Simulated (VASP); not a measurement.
# CoSi2 (I4/mmm) in VASP: a series of runs

Runs on CoSi2. Level: PBE. Tasks: single point.

Everything below comes from runs of VASP 6.6.1. Logs are shortened: lines on timing, memory, paths and dates and some standing lists are left out, and cuts for length are marked.

### 1 The cell of the first run

It takes space group I4/mmm (No. 139, tetragonal). Conventional cell: a = 3.676 Å, b = 3.676 Å, c = 5.456 Å, α = 90.00°, β = 90.00°, γ = 90.00°. Within 3.0 Å of Co (site symmetry 4/mmm) lie 8 Si at 2.29 Å. Si (site symmetry -4m2) has 4 Co at 2.29 Å and 6 Si at 2.60 to 2.73 Å within 3.0 Å.

### 2 Single point, PBE (biaxial strain in the a-b plane: -3.0 %)

INCAR

```
ALGO     = Normal         # electronic algorithm
EDIFF    = 1E-6           # SCF threshold, eV
ENCUT    = 520            # plane-wave cutoff, eV
GGA      = PE             # functional
ISIF     = 2              # what is computed and relaxed
ISMEAR   = 0              # smearing method
LASPH    = T              # aspherical terms in the spheres
LCHARG   = T              # write CHGCAR
LELF     = T              # ELF
LREAL    = F              # projectors in reciprocal space
LVHAR    = T            
LWAVE    = F              # write WAVECAR
NBANDS   = 26             # bands
NELM     = 80             # most SCF steps
PREC     = Accurate       # precision mode
SIGMA    = 0.1            # smearing width, eV
```

KPOINTS

```
k-points
0
Gamma
  10 10 8
```

POSCAR

```
CoSi2
1.0
    2.5995408866      2.5995408866      0.0000000000
   -2.5995408866      2.5995408866      0.0000000000
    0.0000000000      0.0000000000      5.4563559228
Co Si
2 4
Direct
    0.0000000000      0.0000000000      0.0000000000
    0.5000000000      0.5000000000      0.5000000000
    0.0000000000      0.5000000000      0.7500000000
    0.5000000000      0.0000000000      0.7500000000
    0.5000000000      0.0000000000      0.2500000000
    0.0000000000      0.5000000000      0.2500000000
```

Potentials or basis: VASP PAW PBE potentials, release 64 (Co, Si).

On the command line:

```sh
> cat potpaw_PBE.64/Co/POTCAR potpaw_PBE.64/Si/POTCAR > POTCAR
> mpirun -np 1 vasp_std > vasp.out
```

OUTCAR:

```text
EDIFF = 1E-6
   ENCUT = 520
   GGA = PE
   ISIF = 2
   ISMEAR = 0
   LASPH = T
   LREAL = F
   NELM = 80
   PREC = Accurate

 ion  position               nearest neighbor table
   1  0.000  0.000  0.000-   3 2.29   4 2.29   5 2.29   6 2.29   3 2.29   6 2.29   4 2.29   5 2.29

   2  0.500  0.500  0.500-   3 2.29   4 2.29   5 2.29   6 2.29   4 2.29   5 2.29   3 2.29   6 2.29

   3  0.000  0.500  0.750-   1 2.29   2 2.29   1 2.29   2 2.29   4 2.60   4 2.60   4 2.60   4 2.60
                             6 2.73   6 2.73
   4  0.500  0.000  0.750-   1 2.29   2 2.29   2 2.29   1 2.29   3 2.60   3 2.60   3 2.60   3 2.60
                             5 2.73   5 2.73
   5  0.500  0.000  0.250-   1 2.29   2 2.29   2 2.29   1 2.29   6 2.60   6 2.60   6 2.60   6 2.60
                             4 2.73   4 2.73
   6  0.000  0.500  0.250-   1 2.29   2 2.29   1 2.29   2 2.29   5 2.60   5 2.60   5 2.60   5 2.60
                             3 2.73   3 2.73

  LATTYP: Found a simple tetragonal cell.
 ALAT       =     3.6763059778
 C/A-ratio  =     1.4841952644

  Lattice vectors:

 A1 = (   2.5995408866,   2.5995408866,   0.0000000000)
 A2 = (  -2.5995408866,   2.5995408866,   0.0000000000)
 A3 = (   0.0000000000,   0.0000000000,   5.4563559228)

Analysis of symmetry for initial positions (statically):
=====================================================================
 Subroutine PRICEL returns following result:

  LATTYP: Found a body centered tetragonal cell.
 ALAT       =     3.6763059778
 C/A-ratio  =     1.4841952644

  Lattice vectors:

 A1 = (   2.5995408866,   0.0000000000,  -2.7281779614)
 A2 = (  -2.5995408866,   0.0000000000,  -2.7281779614)
 A3 = (   0.0000000000,   2.5995408866,   2.7281779614)

   2 primitive cells build up your supercell.

 Routine SETGRP: Setting up the symmetry group for a
 simple tetragonal supercell.

 Subroutine GETGRP returns: Found 16 space group operations
 (whereof 16 operations were pure point group operations)
 out of a pool of 16 trial point group operations.

The static configuration has the point symmetry D_4h.

Analysis of symmetry for dynamics (positions and initial velocities):
=====================================================================
 Subroutine PRICEL returns following result:

  LATTYP: Found a body centered tetragonal cell.
 ALAT       =     3.6763059778
 C/A-ratio  =     1.4841952644

  Lattice vectors:

[... 115 lines left out ...]
   EDIFF  = 0.1E-05   stopping-criterion for ELM
   LREAL  =      F    real-space projection
   EDIFFG = 0.1E-04   stopping-criterion for IOM
   NSW    =      0    number of steps for IOM
   IBRION =     -1    ionic relax: 0-MD 1-quasi-New 2-CG
   NFREE  =      0    steps in history (QN), initial steepest desc. (CG)
   ISIF   =      2    stress and relaxation
   ISYM   =      2    0-nonsym 1-usesym 2-fastsym
   POTIM  = 0.5000    time-step for ionic-motion
   TEBEG  =    0.0;   TEEND  =   0.0 temperature during run
   PSTRESS=    0.0 pullay stress
   NELECT =      34.0000    total number of electrons
   NUPDOWN=      -1.0000    fix difference up-down
   EMIN   =  10.00;   EMAX   =-10.00  energy-range for DOS
   EFERMI =   0.00;   METHOD = LEGACY
   ISMEAR =     0;   SIGMA  =   0.10  broadening in eV -4-tet -1-fermi 0-gaus
   EFERMI_NEDOS =   21; number of points for ismear=-14 and -15
   IALGO  =     38    algorithm
   IMIX   =      4    mixing-type and parameters
     AMIX     =   0.40;   BMIX     =  1.00
     AMIX_MAG =   1.60;   BMIX_MAG =  1.00
  volume/ion in A,a.u.               =      12.29        82.94
  Fermi-wavevector in a.u.,A,eV,Ry     =   1.264714  2.389964 21.762554  1.599503
  Thomas-Fermi vector in A             =   2.398005
   LORBIT       =      0    0 simple, 1 ext, 2 COOP (PROOUT), +10 PAW based schemes
   GGA     = PE    functional components
   LHFCALC =     F    Hartree Fock is set to
   AEXX    =    0.0000 exact exchange contribution
   IVDW    =     0    specifies the selected vdW correction
   LEPSILON=     F    determine dielectric tensor
   LRPA    =     F    only Hartree local field effects (RPA)
 non-spin polarized calculation
 Gauss-broadening in eV      SIGMA  =   0.10
  energy-cutoff  :      520.00
  volume of cell :       73.74
 maximum number of plane-waves:      2020
 NGX is ok and might be reduce to    28
   NGX = 13   NGY = 13   NGZ = 21

 number of electron      33.9999988 magnetization

 Free energy of the ion-electron system (eV)
  ---------------------------------------------------
  ext. energy  EPLUGINS =         0.00000000
  ---------------------------------------------------
  free energy    TOTEN  =       -38.48448105 eV

  energy without entropy =      -38.47538094  energy(sigma->0) =      -38.47993100

 E-fermi :  10.6477     XC(G=0): -11.9363

 val. band max:       10.6407241299   @ k =   0.2000   0.1000   0.1250
 cond. band min:      10.6583939161   @ k =   0.2000   0.2000   0.0000
 fundamental gap:      0.0176697862
 Fermi energy:        10.6476659112

 k-point     1 :       0.0000    0.0000    0.0000
  band No.  band energies     occupation
      1      -2.8025      2.00000
      2       0.9587      2.00000
      3       3.1941      2.00000
      4       4.4995      2.00000
      5       6.3219      2.00000
      6       6.3219      2.00000
[... 685 lines left out ...]
     25      16.1806      0.00000
     26      16.7985      0.00000

 [... further k-points ...]

------------------------ aborting loop because EDIFF is reached ----------------------------------------

  FORCE on cell =-STRESS in cart. coord.  units (eV):
  Direction    XX          YY          ZZ          XY          YZ          ZX
  --------------------------------------------------------------------------------------
  -------------------------------------------------------------------------------------
  Total        4.6465629      4.6465629      2.4478510      0.0000000      0.0000000     -0.0000000
  in kB      100.9523450    100.9523450     53.1825995      0.0000000      0.0000000     -0.0000000
  external PRESSURE =      85.0290965 kB  Pullay stress =       0.0000000 kB

 VOLUME and BASIS-vectors are now :
 -----------------------------------------------------------------------------
  energy-cutoff  :      520.00
  volume of cell :       73.74
      direct lattice vectors                 reciprocal lattice vectors
     2.599540887  2.599540887  0.000000000     0.192341656  0.192341656  0.000000000
    -2.599540887  2.599540887  0.000000000    -0.192341656  0.192341656  0.000000000
     0.000000000  0.000000000  5.456355923     0.000000000  0.000000000  0.183272502

 POSITION                                       TOTAL-FORCE (eV/Angst)
 -----------------------------------------------------------------------------------
      0.00000      0.00000      0.00000         0.000000      0.000000      0.000000
      0.00000      2.59954      2.72818         0.000000      0.000000     -0.000000
     -1.29977      1.29977      4.09227        -0.000000     -0.000000      0.000000
      1.29977      1.29977      4.09227        -0.000000     -0.000000      0.000000
      1.29977      1.29977      1.36409        -0.000000     -0.000000      0.000000
     -1.29977      1.29977      1.36409        -0.000000     -0.000000      0.000000
 -----------------------------------------------------------------------------------
    total drift:                               -0.000000      0.000000      0.000000

  FREE ENERGIE OF THE ION-ELECTRON SYSTEM (eV)
  ---------------------------------------------------
  free  energy   TOTEN  =       -38.4844810524 eV

  energy  without entropy=      -38.4753809388  energy(sigma->0) =      -38.47993100
```

It took 82 s on 1 thread of Intel Xeon 6975P-C (Granite Rapids), shared host; peak memory 0.29 GiB.

Results:

```yaml
Free_energy: -38.4845 eV
Pressure: 8.5 GPa
Band_gap_on_the_k_mesh: zero (bands 17 and 18 overlap by 3.53 eV)
```

Levels at points of the mesh, in eV from the Fermi level:
| k point | band 15 | band 16 | band 17 | band 18 | band 19 | band 20 |
| --- | --- | --- | --- | --- | --- | --- |
| (0.00, 0.00, 0.00) | -1.38 | 1.19 | 1.99 | 3.08 | 3.09 | 3.36 |
| (0.50, 0.00, 0.00) | -1.30 | -1.30 | 0.44 | 0.44 | 2.90 | 2.90 |
| (0.50, 0.50, 0.00) | -1.90 | -1.90 | -1.41 | -1.41 | 1.63 | 1.63 |
| (0.00, 0.00, 0.50) | -0.29 | -0.29 | -0.29 | -0.29 | 1.80 | 1.80 |
| (0.50, 0.00, 0.50) | -0.70 | -0.70 | -0.31 | -0.31 | 2.89 | 2.89 |
| (0.50, 0.50, 0.50) | -1.46 | -1.46 | -0.82 | -0.82 | 3.59 | 3.59 |

Caveat: the cell differs from its parent crystal (biaxial strain in the a-b plane: -3.0 %); the cell stands under pressure; the run has no spin polarisation. Spin polarisation is off, so any magnetic state and its effect on volume and gap are missing.

### 3 Single point, PBE (biaxial strain in the a-b plane: -1.5 %)

INCAR

```
PREC = Accurate ; ENCUT = 520
EDIFF = 1E-6 ; ISMEAR = 0
SIGMA = 0.1 ; LREAL = False
LASPH = True ; NELM = 100
ALGO = Normal ; ISIF = 2
LWAVE = False ; LCHARG = False
GGA = PE ; NBANDS = 26
```

KPOINTS

```
regular mesh
0
Gamma
  10 10 8
```

Changes to POSCAR since step 2:

```diff
@@ -2,5 +2,5 @@
 1.0
-    2.5995408866      2.5995408866      0.0000000000
-   -2.5995408866      2.5995408866      0.0000000000
-    0.0000000000      0.0000000000      5.4563559228
+    2.6397399725      2.6397399725      0.0000000000
+   -2.6397399725      2.6397399725      0.0000000000
+    0.0000000000      0.0000000000      5.4081170198
 Co Si
```

Potentials or basis: VASP PAW PBE potentials, release 64 (Co, Si).

On the command line:

```sh
> cat potpaw_PBE.64/Co/POTCAR potpaw_PBE.64/Si/POTCAR > POTCAR
> mpirun -np 1 vasp_std > vasp.out
```

Wall time 92 s (1 thread of Intel Xeon 6975P-C (Granite Rapids), shared host); peak memory 0.3 GiB.

It converged, with:

- Free energy: -38.5730 eV
- Pressure: 3.9 GPa
- Band gap on the k mesh: zero (bands 17 and 18 overlap by 3.27 eV)

Stress tensor (GPa, compression positive):
```
4.64 0.00 0.00
0.00 4.64 0.00
0.00 0.00 2.43
```

Levels at points of the mesh, in eV from the Fermi level:
| k point | band 13 | band 14 | band 15 | band 16 | band 17 | band 18 | band 19 | band 20 | band 21 | band 22 |
| --- | --- | --- | --- | --- | --- | --- | --- | --- | --- | --- |
| (0.00, 0.00, 0.00) | -2.02 | -1.91 | -1.35 | 0.96 | 1.77 | 3.02 | 3.28 | 3.38 | 3.38 | 3.55 |
| (0.50, 0.00, 0.00) | -1.55 | -1.55 | -1.18 | -1.18 | 0.36 | 0.36 | 2.69 | 2.69 | 4.14 | 4.14 |
| (0.50, 0.50, 0.00) | -1.93 | -1.93 | -1.92 | -1.92 | -1.37 | -1.37 | 1.60 | 1.60 | 2.91 | 2.91 |
| (0.00, 0.00, 0.50) | -0.42 | -0.42 | -0.30 | -0.30 | -0.30 | -0.30 | 1.59 | 1.59 | 3.27 | 3.27 |
| (0.50, 0.00, 0.50) | -1.66 | -1.66 | -0.57 | -0.57 | -0.39 | -0.39 | 2.78 | 2.78 | 3.42 | 3.42 |
| (0.50, 0.50, 0.50) | -1.92 | -1.92 | -1.45 | -1.45 | -0.74 | -0.74 | 3.60 | 3.60 | 3.60 | 3.60 |

Caveat: the cell differs from its parent crystal (biaxial strain in the a-b plane: -1.5 %); the cell stands under pressure; the run has no spin polarisation. Spin polarisation is off, so any magnetic state and its effect on volume and gap are missing.
